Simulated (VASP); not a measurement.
# NaI (P1) in VASP: notebook, part 2 of 2

VASP 6.6.1.

## 3. Single point, PBEsol

INCAR reads:

```
ALGO = Normal ; EDIFF = 1E-6
ENCUT = 400 ; GGA = PS
GGA_COMPAT = F ; ISIF = 2
ISMEAR = 0 ; LASPH = T
LCHARG = F ; LREAL = F
LWAVE = F ; NBANDS = 38
NELM = 120 ; PREC = Accurate
SIGMA = 0.01
```

KPOINTS reads:

```
k-points
0
Gamma
  2 1 1
```

POSCAR reads:

```
NaI
1.0
    4.6222093100      0.0000000000      0.0000000000
    0.0000000000      8.5394032000      0.0000000000
    0.0000000000      0.0000000000      7.7983840000
Na I
4 4
Direct
    0.2444750820      0.2390485555      0.2679480774
    0.7774085419      0.2648249470      0.7248904388
    0.3097438701      0.7491926368      0.2946960550
    0.7065017573      0.7450107286      0.7461336862
    0.2383362427      0.0021115059      0.7377559248
    0.7520539999     -0.0168367738      0.2440114516
    0.2451373194      0.5118430290      0.7475678294
    0.7575650009      0.5032306005      0.2645654536
```

Potentials or basis: VASP PAW PBE potentials, release 64 (Na_pv, I).

Launch:

```sh
cat potpaw_PBE.64/Na_pv/POTCAR potpaw_PBE.64/I/POTCAR > POTCAR
mpirun -np 1 vasp_std > vasp.out
```

OUTCAR:

```text
EDIFF = 1E-6
   ENCUT = 400
   GGA = PS
   ISIF = 2
   ISMEAR = 0
   LASPH = T
   LREAL = F
   NELM = 120
   PREC = Accurate

 ion  position               nearest neighbor table
   1  0.244  0.239  0.268-   6 3.16
   2  0.777  0.265  0.725-   7 3.03   5 3.10
   3  0.310  0.749  0.295-   6 2.89   8 2.96
   4  0.707  0.745  0.746-   7 2.92   5 3.08
   5  0.238  0.002  0.738-   4 3.08   2 3.10
   6  0.752  0.983  0.244-   3 2.89   1 3.16
   7  0.245  0.512  0.748-   4 2.92   2 3.03
   8  0.758  0.503  0.265-   3 2.96

  LATTYP: Found a simple orthorhombic cell.
 ALAT       =     4.6222093100
 B/A-ratio  =     1.6871550977
 C/A-ratio  =     1.8474721994

  Lattice vectors:

 A1 = (  -4.6222093100,   0.0000000000,   0.0000000000)
 A2 = (   0.0000000000,   0.0000000000,   7.7983840000)
 A3 = (   0.0000000000,   8.5394032000,   0.0000000000)

Analysis of symmetry for initial positions (statically):
=====================================================================
 Subroutine PRICEL returns:
 Original cell was already a primitive cell.

 Routine SETGRP: Setting up the symmetry group for a
 simple orthorhombic supercell.

 Subroutine GETGRP returns: Found  1 space group operations
 (whereof  1 operations were pure point group operations)
 out of a pool of  8 trial point group operations.

The static configuration has the point symmetry C_1 .

Analysis of symmetry for dynamics (positions and initial velocities):
=====================================================================
 Subroutine PRICEL returns:
 Original cell was already a primitive cell.

 Routine SETGRP: Setting up the symmetry group for a
 simple orthorhombic supercell.

 Subroutine GETGRP returns: Found  1 space group operations
 (whereof  1 operations were pure point group operations)
 out of a pool of  8 trial point group operations.

The dynamic configuration has the point symmetry C_1 .

 Subroutine INISYM returns: Found  1 space group operations
 (whereof  1 operations are pure point group operations),
 and found     1 'primitive' translations

----------------------------------------------------------------------------------------

                                     Primitive cell

  volume of cell :     307.8093

  direct lattice vectors                    reciprocal lattice vectors
     4.622209310  0.000000000  0.000000000     0.216346758  0.000000000  0.000000000
     0.000000000  8.539403200  0.000000000     0.000000000  0.117104202  0.000000000
     0.000000000  0.000000000  7.798384000     0.000000000  0.000000000  0.128231695

  length of vectors
     4.622209310  8.539403200  7.798384000     0.216346758  0.117104202  0.128231695

  position of ions in fractional coordinates (direct lattice)
     0.244475082  0.239048555  0.267948077
     0.777408542  0.264824947  0.724890439
     0.309743870  0.749192637  0.294696055
     0.706501757  0.745010729  0.746133686
     0.238336243  0.002111506  0.737755925
     0.752054000  0.983163226  0.244011452
     0.245137319  0.511843029  0.747567829
     0.757565001  0.503230600  0.264565454

  ion indices of the primitive-cell ions
   primitive index   ion index
                 1           1
                 2           2
                 3           3
                 4           4
                 5           5
                 6           6
                 7           7
                 8           8

----------------------------------------------------------------------------------------

 KPOINTS: k-points

Automatic generation of k-mesh.
 Grid dimensions read from file:
 generate k-points for:    2    1    1

 Generating k-lattice:

  Cartesian coordinates                     Fractional coordinates (reciprocal lattice)
     0.108173379  0.000000000  0.000000000     0.500000000  0.000000000  0.000000000
     0.000000000  0.117104202  0.000000000     0.000000000  1.000000000  0.000000000
     0.000000000  0.000000000  0.128231695     0.000000000  0.000000000  1.000000000

  Length of vectors
     0.108173379  0.117104202  0.128231695

  Shift w.r.t. Gamma in fractional coordinates (k-lattice)
     0.000000000  0.000000000  0.000000000

 Subroutine IBZKPT returns following result:
 ===========================================

 Found      2 irreducible k-points:

 Following reciprocal coordinates:
            Coordinates               Weight
  0.000000  0.000000  0.000000      1.000000
  0.500000  0.000000  0.000000      1.000000
   k-points           NKPTS =      2   k-points in BZ     NKDIM =      2   number of bands    NBANDS=     38
   number of dos      NEDOS =    301   number of ions     NIONS =      8
   total plane-waves  NPLWV =  90720
   dimension x,y,z NGX =    30 NGY =   56 NGZ =   54
   dimension x,y,z NGXF=    60 NGYF=  112 NGZF=  108
   ions per type =               4   4
   NGX,Y,Z   is equivalent  to a cutoff of  10.79, 10.90, 11.51 a.u.
   NGXF,Y,Z  is equivalent  to a cutoff of  21.58, 21.80, 23.02 a.u.
 SYSTEM =  unknown system
   PREC   = accura    normal or accurate (medium, high low for compatibility)
   ISTART =      0    job   : 0-new  1-cont  2-samecut
   ICHARG =      2    charge: 1-file 2-atom 10-const
   ISPIN  =      1    spin polarized calculation?
   LNONCOLLINEAR =      F non collinear calculations
   LSORBIT =      F    spin-orbit coupling
   LASPH  =      T    aspherical Exc in radial PAW
   ENCUT  =  400.0 eV  29.40 Ry    5.42 a.u.   7.54 13.93 12.72*2*pi/ulx,y,z
   NELM   =    120;   NELMIN=  2; NELMDL= -5     # of ELM steps
   EDIFF  = 0.1E-05   stopping-criterion for ELM
   LREAL  =      F    real-space projection
   EDIFFG = 0.1E-04   stopping-criterion for IOM
   NSW    =      0    number of steps for IOM
   IBRION =     -1    ionic relax: 0-MD 1-quasi-New 2-CG
   NFREE  =      0    steps in history (QN), initial steepest desc. (CG)
   ISIF   =      2    stress and relaxation
   ISYM   =      2    0-nonsym 1-usesym 2-fastsym
   POTIM  = 0.5000    time-step for ionic-motion
   TEBEG  =    0.0;   TEEND  =   0.0 temperature during run
   PSTRESS=    0.0 pullay stress
   NELECT =      56.0000    total number of electrons
   NUPDOWN=      -1.0000    fix difference up-down
   EMIN   =  10.00;   EMAX   =-10.00  energy-range for DOS
   EFERMI =   0.00;   METHOD = LEGACY
   ISMEAR =     0;   SIGMA  =   0.01  broadening in eV -4-tet -1-fermi 0-gaus
   EFERMI_NEDOS =   21; number of points for ismear=-14 and -15
   IALGO  =     38    algorithm
   IMIX   =      4    mixing-type and parameters
     AMIX     =   0.40;   BMIX     =  1.00
     AMIX_MAG =   1.60;   BMIX_MAG =  1.00
  volume/ion in A,a.u.               =      38.48       259.65
  Fermi-wavevector in a.u.,A,eV,Ry     =   0.927635  1.752975 11.707893  0.860506
  Thomas-Fermi vector in A             =   2.053725
   LORBIT       =      0    0 simple, 1 ext, 2 COOP (PROOUT), +10 PAW based schemes
   GGA     = PS    functional components
   LHFCALC =     F    Hartree Fock is set to
   AEXX    =    0.0000 exact exchange contribution
   IVDW    =     0    specifies the selected vdW correction
   LEPSILON=     F    determine dielectric tensor
   LRPA    =     F    only Hartree local field effects (RPA)
 non-spin polarized calculation
 Gauss-broadening in eV      SIGMA  =   0.01
  energy-cutoff  :      400.00
  volume of cell :      307.81
 maximum number of plane-waves:      5605
   NGX = 15   NGY = 27   NGZ = 25

 number of electron      55.9999983 magnetization

 Free energy of the ion-electron system (eV)
  ---------------------------------------------------
  ext. energy  EPLUGINS =         0.00000000
  ---------------------------------------------------
  free energy    TOTEN  =       -20.47055995 eV

  energy without entropy =      -20.47055995  energy(sigma->0) =      -20.47055995

 E-fermi :   0.6966     XC(G=0):  -7.2029

 val. band max:        0.5947938120   @ k =   0.0000   0.0000   0.0000
 cond. band min:       3.1676020151   @ k =   0.0000   0.0000   0.0000
 fundamental gap:      2.5728082031
 Fermi energy:         0.6965599688

 k-point     1 :       0.0000    0.0000    0.0000
  band No.  band energies     occupation
      1     -22.8042      2.00000
      2     -22.7748      2.00000
      3     -22.7575      2.00000
      4     -22.7523      2.00000
      5     -22.7310      2.00000
      6     -22.7260      2.00000
[... 30 lines left out ...]
     37       7.1815      0.00000
     38       7.2283      0.00000

 k-point     2 :       0.5000    0.0000    0.0000
  band No.  band energies     occupation
      1     -22.8040      2.00000
      2     -22.7748      2.00000
      3     -22.7598      2.00000
      4     -22.7517      2.00000
      5     -22.7334      2.00000
      6     -22.7255      2.00000
[... 30 lines left out ...]
     37       7.5440      0.00000
     38       7.6273      0.00000

------------------------ aborting loop because EDIFF is reached ----------------------------------------

  FORCE on cell =-STRESS in cart. coord.  units (eV):
  Direction    XX          YY          ZZ          XY          YZ          ZX
  --------------------------------------------------------------------------------------
  -------------------------------------------------------------------------------------
  Total        1.8902336      3.6499951     -1.5669703      0.4403649      0.0187659      0.0100166
  in kB        9.8388497     18.9985793     -8.1562327      2.2921423      0.0976781      0.0521374
  external PRESSURE =       6.8937321 kB  Pullay stress =       0.0000000 kB

 VOLUME and BASIS-vectors are now :
 -----------------------------------------------------------------------------
  energy-cutoff  :      400.00
  volume of cell :      307.81
      direct lattice vectors                 reciprocal lattice vectors
     4.622209310  0.000000000  0.000000000     0.216346758  0.000000000  0.000000000
     0.000000000  8.539403200  0.000000000     0.000000000  0.117104202  0.000000000
     0.000000000  0.000000000  7.798384000     0.000000000  0.000000000  0.128231695

 POSITION                                       TOTAL-FORCE (eV/Angst)
 -----------------------------------------------------------------------------------
      1.13002      2.04133      2.08956         0.058353      0.002682     -0.029947
      3.59335      2.26145      5.65297        -0.195625     -0.110103      0.013093
      1.43170      6.39766      2.29815        -0.493677     -0.090998      0.042138
      3.26560      6.36195      5.81864         0.321308      0.243699      0.072223
      1.10164      0.01803      5.75330         0.011513      0.158491     -0.136969
      3.47615      8.39563      1.90289         0.199709      0.371470     -0.093920
      1.13308      4.37083      5.82982        -0.045799     -0.188579      0.014168
      3.50162      4.29729      2.06318         0.144219     -0.386661      0.119214
 -----------------------------------------------------------------------------------
    total drift:                               -0.000401      0.000912     -0.001288

  FREE ENERGIE OF THE ION-ELECTRON SYSTEM (eV)
  ---------------------------------------------------
  free  energy   TOTEN  =       -20.4705599532 eV

  energy  without entropy=      -20.4705599532  energy(sigma->0) =      -20.47055995
```

Wall time 26 s (1 thread of Intel Xeon Platinum 8259CL at 2.50GHz (Skylake/Cascade Lake), shared host); peak memory 0.27 GiB.

Results:

```
Free energy            : -20.4706 eV
Pressure               : 0.7 GPa
Largest force          : 0.504 eV/Å
Band gap on the k mesh : 2.57 eV
```

Forces in eV/Å, atoms in the order of the input:
```
Na   0.058  0.003 -0.030
Na  -0.196 -0.110  0.013
Na  -0.494 -0.091  0.042
Na   0.321  0.244  0.072
I    0.012  0.158 -0.137
I    0.200  0.371 -0.094
I   -0.046 -0.189  0.014
I    0.144 -0.387  0.119
```

Levels at points of the mesh, in eV from the valence-band top:
| k point | band 26 | band 27 | band 28 | band 29 | band 30 | band 31 |
| --- | --- | --- | --- | --- | --- | --- |
| (0.00, 0.00, 0.00) | -0.30 | -0.25 | 0.00 | 2.57 | 3.68 | 4.03 |
| (0.50, 0.00, 0.00) | -0.71 | -0.41 | -0.35 | 3.89 | 3.99 | 5.08 |

Caveat: the k points lie up to 0.81 Å⁻¹ apart; the PAW data sets were made with another functional, which shifts forces and pressure a little; spin-orbit coupling is left out, which moves the levels of the heavy elements.
